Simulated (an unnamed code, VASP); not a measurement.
MoS2: VASP beside the unnamed code

The input INCAR:

```
PREC     = Accurate       # precision mode
ENCUT    = 600            # plane-wave cutoff, eV
EDIFF    = 1E-6           # SCF threshold, eV
ISMEAR   = 0              # smearing method
SIGMA    = 0.01           # smearing width, eV
LREAL    = False          # projectors in reciprocal space
LASPH    = True           # aspherical terms in the spheres
NELM     = 100            # most SCF steps
ALGO     = Normal         # electronic algorithm
ISIF     = 3              # what is computed and relaxed
LWAVE    = False          # write WAVECAR
LCHARG   = False          # write CHGCAR
GGA      = PE             # functional
IVDW     = 12             # dispersion correction
IBRION   = 2              # ionic algorithm
NSW      = 80             # ionic steps
EDIFFG   = -0.001         # ionic threshold
```

File KPOINTS:

```
Automatic mesh
0
Gamma
  12 12 3
```

POSCAR

```
MoS2
1.0
    3.1690000000      0.0000000000      0.0000000000
   -1.5845000000      2.7444345046      0.0000000000
    0.0000000000      0.0000000000     12.3240000000
Mo S
2 4
Direct
    0.3333333333      0.6666666667      0.2500000000
    0.6666666667      0.3333333333      0.7500000000
    0.3333333333      0.6666666667      0.6230000000
    0.6666666667      0.3333333333      0.1230000000
    0.3333333333      0.6666666667      0.8770000000
    0.6666666667      0.3333333333      0.3770000000
```

Input for the unnamed code:

```yaml
crystal:
  lattice:
    - [3.169, 0.0, 0.0]
    - [-1.5845, 2.7444345046, 0.0]
    - [0.0, 0.0, 12.324]
  atoms:
    - { symbol: Mo, position: [0.3333333333, 0.6666666667, 0.25] }
    - { symbol: Mo, position: [0.6666666667, 0.3333333333, 0.75] }
    - { symbol: S, position: [0.3333333333, 0.6666666667, 0.623] }
    - { symbol: S, position: [0.6666666667, 0.3333333333, 0.123] }
    - { symbol: S, position: [0.3333333333, 0.6666666667, 0.877] }
    - { symbol: S, position: [0.6666666667, 0.3333333333, 0.377] }
scf:
  occupations: { method: fixed }
output:
  forces: true
  stress: true
  eigenvalues: true
  write_density: true
  write_potential: true
  elf: true
  volumetric_format: npy
hamiltonian:
  xc: pbe
  dispersion: d3bj
relax:
  f_tol: 0.001
  max_steps: 60
  cell: { stress_tol: 0.03 }
kpoints:
  mp_grid: { grid: [12, 12, 3] }
```

Alike in both runs: task relaxation of cell and atoms; functional PBE; dispersion D3(BJ); k mesh 12 × 12 × 3; no spin polarisation.

|  | VASP | unnamed code |
| --- | --- | --- |
| version | VASP 6.6.1 | unnamed code |
| potentials or method | VASP PAW PBE potentials, release 64 (Mo_sv, S) | scalar-relativistic, plane waves, PAW |
| plane-wave cutoff (eV) | 600 | 420 |
| occupations | gaussian, width 0.01 eV | fixed |
| valence electrons in the cell | 52 | 52 |

|  | VASP | unnamed code | unnamed code less VASP |
| --- | --- | --- | --- |
| gap on the k mesh at the Fermi level, each at its own relaxed structure (eV) | 0.80 | 0.78 | -0.013 |
| relaxed volume (Å³/atom) | 17.29 | 17.31 | +0.018 |
| relaxed length of the cell vector where the two differ most in proportion (Å) | 12.082 | 12.089 | +0.0070 |

Cost of the runs:

- unnamed code: 15 s of wall time on 8 threads of an Arm Neoverse N1, started by `dft run input.yaml --threads 8 --pin off --max-ram 10240MiB --backend cpu --events-out ev --progress --plain --runs-dir out`.

Each run was timed once on a shared host, so it is rough. The unnamed code's time covers its whole relaxation, of 7 steps. The unnamed code was a development build. These times show the scale of the cost.
